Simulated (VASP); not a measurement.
A run of VASP 6.6.1 is set up as follows.

Contents of INCAR:

```
PREC = Accurate ; ENCUT = 600
EDIFF = 1E-8 ; ISMEAR = 0
SIGMA = 0.01 ; LREAL = F
LASPH = T ; NELM = 60
ALGO = Normal ; ISIF = 3
LWAVE = F ; LCHARG = F
GGA = CA ; NBANDS = 11
IBRION = 6 ; NFREE = 2
POTIM = 0.015 ; NSW = 1
```

File KPOINTS:

```
regular mesh
0
Gamma
  10 10 10
```

File POSCAR:

```
MgO
1.0
    0.0000000000      2.0285805138      2.0285805138
    2.0285805138      0.0000000000      2.0285805138
    2.0285805138      2.0285805138      0.0000000000
Mg O
1 1
Direct
    0.0000000000      0.0000000000      0.0000000000
    0.5000000000      0.5000000000      0.5000000000
```

Potentials or basis: VASP PAW LDA potentials, release 64 (Mg, O).

Command:

```bash
$ cat potpaw_LDA.64/Mg/POTCAR potpaw_LDA.64/O/POTCAR > POTCAR
$ mpirun -np 1 vasp_std > vasp.out
```

**Question.** Predict the elastic constants C11, C12, C44.

**Answer.** 461, 116, 167 GPa.

**Question.** Estimate the Voigt bulk modulus.

**Answer.** 231 GPa.

**Question.** What does it give for the highest phonon frequency at Γ, LO-TO splitting left out?

**Answer.** 488 cm⁻¹.

Phonon frequencies in cm⁻¹ (negative: imaginary):
```tsv
q point	frequencies
(0.000, 0.000, 0.000)	0 0 0 488 488 488
```

On the elastic constants: the cell is under a pressure of 13.0 GPa, the mean of the first three numbers on OUTCAR's first "in kB" line. With IBRION = 6, VASP's tables follow a convention in which the nine constants of the upper-left block (C11, C12, …, C33) lack the cell's pressure, while stability, moduli and sound speeds follow from the slopes of stress against strain, which include it. So 13.0 GPa was added to those nine, and the others, such as C44, are unchanged. That makes C11 461 GPa in place of 448, and the Voigt bulk modulus 231 GPa in place of 218.

Caveat: the cell is under stress, which shifts elastic constants.

The LDA elastic-constant run behind this (2 atoms in its input) took 4.8 min of wall time on one MPI rank of Intel Xeon 8259CL. The host was shared with other jobs, which can slow a run.
